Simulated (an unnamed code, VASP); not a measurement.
SnSb2 in VASP and in the unnamed code

```
CELL_PARAMETERS angstrom
6.41806 0.00000 0.00000
0.00000 6.41806 0.00000
0.00000 0.00000 6.41806
ATOMIC_POSITIONS crystal
Sn 0.00000 0.00000 0.00000
Sn 0.50000 0.50000 0.50000
Sb 0.25000 0.25000 0.25000
Sb 0.25000 0.75000 0.75000
Sb 0.75000 0.75000 0.25000
Sb 0.75000 0.25000 0.75000
```

Alike in both runs: functional r2SCAN; k mesh 4 × 4 × 4; occupations gaussian, width 0.1 eV; no spin polarisation.

The unnamed code relaxed the structure, and its values are those at the end. VASP's run is a single point on that final structure, the one shown.

|  | VASP | unnamed code |
| --- | --- | --- |
| version | VASP 6.6.1 | unnamed code |
| potentials or method | VASP PAW PBE potentials, release 64 (Sn_d, Sb) | scalar-relativistic, plane waves, PAW |
| plane-wave cutoff (eV) | 520 | 500 |
| valence electrons in the cell | 48 | 88 |

|  | VASP | unnamed code | unnamed code less VASP |
| --- | --- | --- | --- |
| gap on the k mesh at the Fermi level (eV) | none | none | - |
| pressure (GPa) | -0.1 | -0.1 | -0.01 |

VASP's potentials were made for PBE, not for r2SCAN. A gap of «none» marks a metal or a gap that the smearing closes. VASP's potentials hold 48 valence electrons a cell and the unnamed code's 88, so a difference there can come from the potentials and not from the codes.

Spin-orbit coupling is off throughout.

Cost of the runs:

- unnamed code: 120 s of wall time on 1 thread of an Arm Neoverse V1, started by `dft run input.yaml --threads 1 --pin off --max-ram 2560MiB --backend cpu --events-out ev --progress --plain --runs-dir out`.

Each run was timed once on a host shared with other jobs, which can slow it. The unnamed code's time covers its whole relaxation, of 6 steps. The unnamed code was a development build. These times show the scale of the cost.
